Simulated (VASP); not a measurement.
Write the native input for VASP 6.6.1 that does the following.

| Property | Result |
| --- | --- |
| Task | single point |
| Functional | PBE |
| Dispersion | D3(BJ) |
| Potentials or basis | VASP PAW PBE potentials, release 64 (Pb_d, F) |
| Cutoff | 520 eV |
| k mesh | 8 × 8 × 8 |
| Occupations | gaussian, width 0.05 eV |
| Spin | no spin polarisation |
| Dipole correction | no |
| Further INCAR settings | ALGO = Normal; EDIFF = 1e-06; NBANDS = 21 |

The structure of PbF2 lies in POSCAR:

```
PbF2
1.0
    0.0000000000      2.9698500000      3.0143977500
    2.9698500000      0.0000000000      3.0143977500
    2.9698500000      2.9698500000      0.0000000000
Pb F
1 2
Direct
    0.0000000000      0.0000000000      0.0000000000
    0.2500000000      0.2500000000      0.2500000000
    0.7500000000      0.7500000000      0.7500000000
```

This cell differs from its parent crystal: strain +0.000 along x and y, +0.015 along z.

These files were run (other wordings do the same):

INCAR

```
ALGO = Normal
EDIFF = 1E-6
ENCUT = 520
GGA = PE
ISIF = 2
ISMEAR = 0
IVDW = 12
LASPH = T
LCHARG = F
LREAL = F
LWAVE = F
NBANDS = 21
NELM = 100
PREC = Accurate
SIGMA = 0.05
```

KPOINTS

```
k-points
0
Gamma
  8 8 8
```

Potentials or basis: VASP PAW PBE potentials, release 64 (Pb_d, F).

Command:

```sh
$ cat potpaw_PBE.64/Pb_d/POTCAR potpaw_PBE.64/F/POTCAR > POTCAR
$ mpirun -np 1 vasp_std > vasp.out
```

It gave:

- Pressure: -0.4 GPa
- Band gap on the k mesh: 4.39 eV (least direct gap 4.54 eV)
- Dispersion energy per atom: -0.150 eV

Caveat: the cell differs from its parent crystal (strain +0.000 along x and y, +0.015 along z); spin-orbit coupling is left out, which moves the levels of the heavy elements.

Run time: 20 s on 1 thread of Intel(R) Xeon(R) 6975P-C (Granite Rapids), with other jobs on the host, peak memory 0.21 GiB.
